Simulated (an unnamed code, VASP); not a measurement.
**ZrTeSe in VASP and in the unnamed code**

```xyz
3
Lattice="3.8274 0.0000 0.0000 -1.9137 3.3147 0.0000 0.0000 0.0000 31.6293" Properties=species:S:1:pos:R:3 pbc="T T T"
Zr    0.0000    2.2098    9.1307
Se    1.9137    1.1049   10.6860
Te    1.9137    1.1049    7.1833
```

Alike in both runs: task single point; functional r2SCANh; k mesh 6 × 6 × 1; no spin polarisation.

```csv
,VASP,unnamed code
version,VASP 6.6.1,unnamed code
potentials or method,"VASP PAW PBE potentials, release 64 (Zr_sv, Se, Te)","plane waves, PAW"
plane-wave cutoff (eV),520,500
occupations,"gaussian, width 0.01 eV",fixed
valence electrons in the cell,24,44
```

|  | VASP | unnamed code | unnamed code less VASP |
| --- | --- | --- | --- |
| gap on the k mesh at the Fermi level (eV) | 1.24 | 1.23 | -0.010 |
| rms of the force components (eV/Å) | 0.057 | 0.059 | +0.0020 |

VASP's potentials were made for PBE, not for r2SCANh. Atom by atom the forces differ by 0.002 eV/Å (rms over components). VASP's potentials hold 24 valence electrons a cell and the unnamed code's 44, so a difference there can come from the potentials and not from the codes. The unnamed code's warnings: stress exchange threshold loose, stress scf threshold loose.

Spin-orbit coupling is off throughout.

Time and hardware:

- unnamed code: 93 s of wall time on 1 NVIDIA H100 GPU, with 2 threads of an AMD EPYC 7R13 (Zen 3).

Each time is that of a single run on a host shared with other jobs, which can slow it. A time includes anything else that the run computed. The unnamed code was a development build.
